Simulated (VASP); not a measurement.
# MoH3 (I4/mmm) in VASP: single point with PBE

Aim: the single point of MoH3 with PBE.

Everything below comes from runs of VASP 6.6.1. Logs are shortened: lines on timing, memory, paths and dates and some standing lists are left out, and cuts for length are marked.

## 1. The cell of the first run

Symmetry: I4/mmm, No. 139, tetragonal system. Conventional cell: a = 3.008 Å, b = 3.008 Å, c = 5.140 Å, α = 90.00°, β = 90.00°, γ = 90.00°. Within 2.6 Å of H (site symmetry -4m2) lie 10 H at 1.98 to 2.57 Å and 4 Mo at 1.98 Å. Within 2.6 Å of H (site symmetry 4/mmm) lie 8 H at 1.98 Å and 6 Mo at 2.13 to 2.57 Å. Within 2.6 Å of Mo (site symmetry 4/mmm) lie 14 H at 1.98 to 2.57 Å.

## 2. Single point, PBE

Input file INCAR:

```
  ALGO = Normal
  EDIFF = 1E-6
  ENCUT = 500
  GGA = PE
  GGA_COMPAT = False
  ISIF = 2
  ISMEAR = 0
  LASPH = True
  LCHARG = True
  LELF = True
  LREAL = False
  LVHAR = True
  LWAVE = False
  NBANDS = 16
  NELM = 120
  PREC = Accurate
  SIGMA = 0.15
```

Input file KPOINTS:

```
k-points
0
Gamma
  5 5 5
```

Input file POSCAR:

```
MoH3
1.0
   -1.5038114091      1.5038114091      2.5701544366
    1.5038114091     -1.5038114091      2.5701544366
    1.5038114091      1.5038114091     -2.5701544366
H Mo
3 1
Direct
    0.7500000000      0.2500000000      0.5000000000
    0.2500000000      0.7500000000      0.5000000000
    0.5000000000      0.5000000000      0.0000000000
    0.0000000000      0.0000000000      0.0000000000
```

Potentials or basis: VASP PAW PBE potentials, release 64 (H, Mo_sv).

Run with:

```
$ cat potpaw_PBE.64/H/POTCAR potpaw_PBE.64/Mo_sv/POTCAR > POTCAR
$ mpirun -np 1 vasp_std > vasp.out
```

OUTCAR:

```text
EDIFF = 1E-6
   ENCUT = 500
   GGA = PE
   ISIF = 2
   ISMEAR = 0
   LASPH = True
   LREAL = False
   NELM = 120
   PREC = Accurate

 ion  position               nearest neighbor table
   1  0.750  0.250  0.500-   4 1.98   4 1.98   4 1.98   4 1.98
   2  0.250  0.750  0.500-   4 1.98   4 1.98   4 1.98   4 1.98
   3  0.500  0.500  0.000-   4 2.13   4 2.13   4 2.13   4 2.13
   4  0.000  0.000  0.000-   1 1.98   2 1.98   1 1.98   2 1.98   1 1.98   2 1.98   1 1.98   2 1.98
                             3 2.13   3 2.13   3 2.13   3 2.13

  LATTYP: Found a body centered tetragonal cell.
 ALAT       =     3.0076228182
 C/A-ratio  =     1.7090935878

  Lattice vectors:

 A1 = (  -1.5038114091,   1.5038114091,   2.5701544366)
 A2 = (   1.5038114091,  -1.5038114091,   2.5701544366)
 A3 = (   1.5038114091,   1.5038114091,  -2.5701544366)

Analysis of symmetry for initial positions (statically):
=====================================================================
 Subroutine PRICEL returns:
 Original cell was already a primitive cell.

 Routine SETGRP: Setting up the symmetry group for a
 body centered tetragonal supercell.

 Subroutine GETGRP returns: Found 16 space group operations
 (whereof 16 operations were pure point group operations)
 out of a pool of 16 trial point group operations.

The static configuration has the point symmetry D_4h.

Analysis of symmetry for dynamics (positions and initial velocities):
=====================================================================
 Subroutine PRICEL returns:
 Original cell was already a primitive cell.

 Routine SETGRP: Setting up the symmetry group for a
 body centered tetragonal supercell.

 Subroutine GETGRP returns: Found 16 space group operations
 (whereof 16 operations were pure point group operations)
 out of a pool of 16 trial point group operations.

The dynamic configuration has the point symmetry D_4h.

 Subroutine INISYM returns: Found 16 space group operations
 (whereof 16 operations are pure point group operations),
 and found     1 'primitive' translations

----------------------------------------------------------------------------------------

                                     Primitive cell

  volume of cell :      23.2491

  direct lattice vectors                    reciprocal lattice vectors
    -1.503811409  1.503811409  2.570154437     0.000000000  0.332488500  0.194540839
     1.503811409 -1.503811409  2.570154437     0.332488500  0.000000000  0.194540839
     1.503811409  1.503811409 -2.570154437     0.332488500  0.332488500  0.000000000

  length of vectors
     3.335954337  3.335954337  3.335954337     0.385220379  0.385220379  0.470209746

  position of ions in fractional coordinates (direct lattice)
     0.750000000  0.250000000  0.500000000
     0.250000000  0.750000000  0.500000000
     0.500000000  0.500000000  0.000000000
     0.000000000  0.000000000  0.000000000

  ion indices of the primitive-cell ions
   primitive index   ion index
                 1           1
                 2           2
                 3           3
                 4           4

----------------------------------------------------------------------------------------

 KPOINTS: k-points

Automatic generation of k-mesh.
 Grid dimensions read from file:
 generate k-points for:    5    5    5

 Generating k-lattice:

  Cartesian coordinates                     Fractional coordinates (reciprocal lattice)
     0.000000000  0.066497700  0.038908168     0.200000000  0.000000000 -0.000000000
     0.066497700  0.000000000  0.038908168     0.000000000  0.200000000 -0.000000000
     0.066497700  0.066497700  0.000000000     0.000000000  0.000000000  0.200000000

  Length of vectors
     0.077044076  0.077044076  0.094041949

  Shift w.r.t. Gamma in fractional coordinates (k-lattice)
     0.000000000  0.000000000  0.000000000

 Subroutine IBZKPT returns following result:
 ===========================================

 Found     18 irreducible k-points:

 Following reciprocal coordinates:
            Coordinates               Weight
  0.000000  0.000000  0.000000      1.000000
  0.200000  0.000000  0.000000      8.000000
  0.400000  0.000000  0.000000      8.000000
  0.200000  0.200000  0.000000      8.000000
  0.400000  0.200000 -0.000000     16.000000
 -0.400000  0.200000  0.000000     16.000000
[... 10 lines left out ...]
 -0.400000  0.400000  0.400000      4.000000
 -0.400000 -0.400000  0.400000      2.000000
   k-points           NKPTS =     18   k-points in BZ     NKDIM =     18   number of bands    NBANDS=     16
   number of dos      NEDOS =    301   number of ions     NIONS =      4
   total plane-waves  NPLWV =  13824
   dimension x,y,z NGX =    24 NGY =   24 NGZ =   24
   dimension x,y,z NGXF=    48 NGYF=   48 NGZF=   48
   ions per type =               3   1
   NGX,Y,Z   is equivalent  to a cutoff of  11.96, 11.96, 11.96 a.u.
   NGXF,Y,Z  is equivalent  to a cutoff of  23.92, 23.92, 23.92 a.u.
 SYSTEM =  unknown system
   PREC   = accura    normal or accurate (medium, high low for compatibility)
   ISTART =      0    job   : 0-new  1-cont  2-samecut
   ICHARG =      2    charge: 1-file 2-atom 10-const
   ISPIN  =      1    spin polarized calculation?
   LNONCOLLINEAR =      F non collinear calculations
   LSORBIT =      F    spin-orbit coupling
   LASPH  =      T    aspherical Exc in radial PAW
   ENCUT  =  500.0 eV  36.75 Ry    6.06 a.u.   6.08  6.08  6.08*2*pi/ulx,y,z
   NELM   =    120;   NELMIN=  2; NELMDL= -5     # of ELM steps
   EDIFF  = 0.1E-05   stopping-criterion for ELM
   LREAL  =      F    real-space projection
   EDIFFG = 0.1E-04   stopping-criterion for IOM
   NSW    =      0    number of steps for IOM
   IBRION =     -1    ionic relax: 0-MD 1-quasi-New 2-CG
   NFREE  =      0    steps in history (QN), initial steepest desc. (CG)
   ISIF   =      2    stress and relaxation
   ISYM   =      2    0-nonsym 1-usesym 2-fastsym
   POTIM  = 0.5000    time-step for ionic-motion
   TEBEG  =    0.0;   TEEND  =   0.0 temperature during run
   PSTRESS=    0.0 pullay stress
   NELECT =      17.0000    total number of electrons
   NUPDOWN=      -1.0000    fix difference up-down
   EMIN   =  10.00;   EMAX   =-10.00  energy-range for DOS
   EFERMI =   0.00;   METHOD = LEGACY
   ISMEAR =     0;   SIGMA  =   0.15  broadening in eV -4-tet -1-fermi 0-gaus
   EFERMI_NEDOS =   21; number of points for ismear=-14 and -15
   IALGO  =     38    algorithm
   IMIX   =      4    mixing-type and parameters
     AMIX     =   0.40;   BMIX     =  1.00
     AMIX_MAG =   1.60;   BMIX_MAG =  1.00
  volume/ion in A,a.u.               =       5.81        39.22
  Fermi-wavevector in a.u.,A,eV,Ry     =   1.474877  2.787113 29.596240  2.175262
  Thomas-Fermi vector in A             =   2.589595
   LORBIT       =      0    0 simple, 1 ext, 2 COOP (PROOUT), +10 PAW based schemes
   GGA     = PE    functional components
   LHFCALC =     F    Hartree Fock is set to
   AEXX    =    0.0000 exact exchange contribution
   IVDW    =     0    specifies the selected vdW correction
   LEPSILON=     F    determine dielectric tensor
   LRPA    =     F    only Hartree local field effects (RPA)
 non-spin polarized calculation
 Gauss-broadening in eV      SIGMA  =   0.15
  energy-cutoff  :      500.00
  volume of cell :       23.25
 maximum number of plane-waves:       602
   NGX = 13   NGY = 13   NGZ = 13

 number of electron      16.9999999 magnetization

 Free energy of the ion-electron system (eV)
  ---------------------------------------------------
  ext. energy  EPLUGINS =         0.00000000
  ---------------------------------------------------
  free energy    TOTEN  =       -19.51868901 eV

  energy without entropy =      -19.49762111  energy(sigma->0) =      -19.50815506

 E-fermi :  10.3941     XC(G=0): -12.7195

 val. band max:       10.3137765533   @ k =  -0.2000  -0.4000   0.2000
 cond. band min:      10.4165750826   @ k =   0.2000   0.0000   0.0000
 fundamental gap:      0.1027985293
 Fermi energy:        10.3941118873

 k-point     1 :       0.0000    0.0000    0.0000
  band No.  band energies     occupation
      1     -51.3255      2.00000
      2     -25.3147      2.00000
      3     -25.1688      2.00000
      4     -25.1688      2.00000
      5      -2.5426      2.00000
      6       7.0787      2.00000
[... 8 lines left out ...]
     15      23.0663      0.00000
     16      29.3283      0.00000

 k-point     2 :       0.2000    0.0000    0.0000
  band No.  band energies     occupation
      1     -51.3043      2.00000
      2     -25.4034      2.00000
      3     -25.3050      2.00000
      4     -25.1694      2.00000
      5      -1.5174      2.00000
      6       5.2281      2.00000
[... 8 lines left out ...]
     15      24.8544      0.00000
     16      26.5109      0.00000

 k-point     3 :       0.4000    0.0000    0.0000
  band No.  band energies     occupation
      1     -51.2698      2.00000
      2     -25.6825      2.00000
      3     -25.3774      2.00000
      4     -25.1705      2.00000
      5       0.6613      2.00000
      6       3.1603      2.00000
[... 8 lines left out ...]
     15      23.7521      0.00000
     16      25.0618      0.00000

 k-point     4 :       0.2000    0.2000    0.0000
  band No.  band energies     occupation
      1     -51.2808      2.00000
      2     -25.4933      2.00000
      3     -25.3295      2.00000
      4     -25.3022      2.00000
      5      -0.2102      2.00000
      6       4.3611      2.00000
[... 8 lines left out ...]
     15      23.4807      0.00000
     16      27.6519      0.00000
[... 210 lines left out ...]
 k-point    16 :      -0.2000   -0.2000    0.2000
  band No.  band energies     occupation
      1     -51.3103      2.00000
      2     -25.4553      2.00000
      3     -25.1969      2.00000
      4     -25.1969      2.00000
      5      -1.4869      2.00000
      6       4.9608      2.00000
[... 8 lines left out ...]
     15      22.8674      0.00000
     16      24.7529      0.00000

 k-point    17 :      -0.4000    0.4000    0.4000
  band No.  band energies     occupation
      1     -51.2719      2.00000
      2     -25.6529      2.00000
      3     -25.4029      2.00000
      4     -25.2288      2.00000
      5       2.5037      2.00000
      6       2.6383      2.00000
[... 8 lines left out ...]
     15      24.4461      0.00000
     16      26.3821      0.00000

 k-point    18 :      -0.4000   -0.4000    0.4000
  band No.  band energies     occupation
      1     -51.2856      2.00000
      2     -25.6742      2.00000
      3     -25.2421      2.00000
      4     -25.2421      2.00000
      5       0.9416      2.00000
      6       3.4366      2.00000
[... 8 lines left out ...]
     15      20.1933      0.00000
     16      30.0311      0.00000

------------------------ aborting loop because EDIFF is reached ----------------------------------------

  FORCE on cell =-STRESS in cart. coord.  units (eV):
  Direction    XX          YY          ZZ          XY          YZ          ZX
  --------------------------------------------------------------------------------------
  -------------------------------------------------------------------------------------
  Total       -0.0736470     -0.0736470      0.0882385      0.0000000      0.0000000      0.0000000
  in kB       -5.0752762     -5.0752762      6.0808303      0.0000000      0.0000000      0.0000000
  external PRESSURE =      -1.3565741 kB  Pullay stress =       0.0000000 kB

 VOLUME and BASIS-vectors are now :
 -----------------------------------------------------------------------------
  energy-cutoff  :      500.00
  volume of cell :       23.25
      direct lattice vectors                 reciprocal lattice vectors
    -1.503811409  1.503811409  2.570154437     0.000000000  0.332488500  0.194540839
     1.503811409 -1.503811409  2.570154437     0.332488500  0.000000000  0.194540839
     1.503811409  1.503811409 -2.570154437     0.332488500  0.332488500  0.000000000

 POSITION                                       TOTAL-FORCE (eV/Angst)
 -----------------------------------------------------------------------------------
     -0.00000      1.50381      1.28508         0.000000     -0.000000     -0.000000
      1.50381     -0.00000      1.28508        -0.000000      0.000000      0.000000
      0.00000      0.00000      2.57015         0.000000      0.000000     -0.000000
      0.00000      0.00000      0.00000         0.000000      0.000000     -0.000000
 -----------------------------------------------------------------------------------
    total drift:                                0.000000      0.000000      0.000000

  FREE ENERGIE OF THE ION-ELECTRON SYSTEM (eV)
  ---------------------------------------------------
  free  energy   TOTEN  =       -19.5186890085 eV

  energy  without entropy=      -19.4976211133  energy(sigma->0) =      -19.50815506
```

Run time: 2.9 s. Hardware: 1 thread of Intel Xeon 6975P-C (Granite Rapids), shared host; peak memory 0.13 GiB.

Results:

* Free energy: -19.5187 eV
* Pressure: -0.1 GPa

Stress tensor (GPa, compression positive):
```
-0.51  0.00  0.00
 0.00 -0.51  0.00
 0.00  0.00  0.61
```

Levels at points of the mesh, in eV from the Fermi level:
| k point | band 5 | band 6 | band 7 | band 8 | band 9 | band 10 | band 11 | band 12 |
| --- | --- | --- | --- | --- | --- | --- | --- | --- |
| (0.00, 0.00, 0.00) | -12.94 | -3.32 | -2.75 | -1.85 | -1.85 | -0.99 | 0.65 | 4.54 |

Caveat: the k points lie up to 0.59 Å⁻¹ apart.
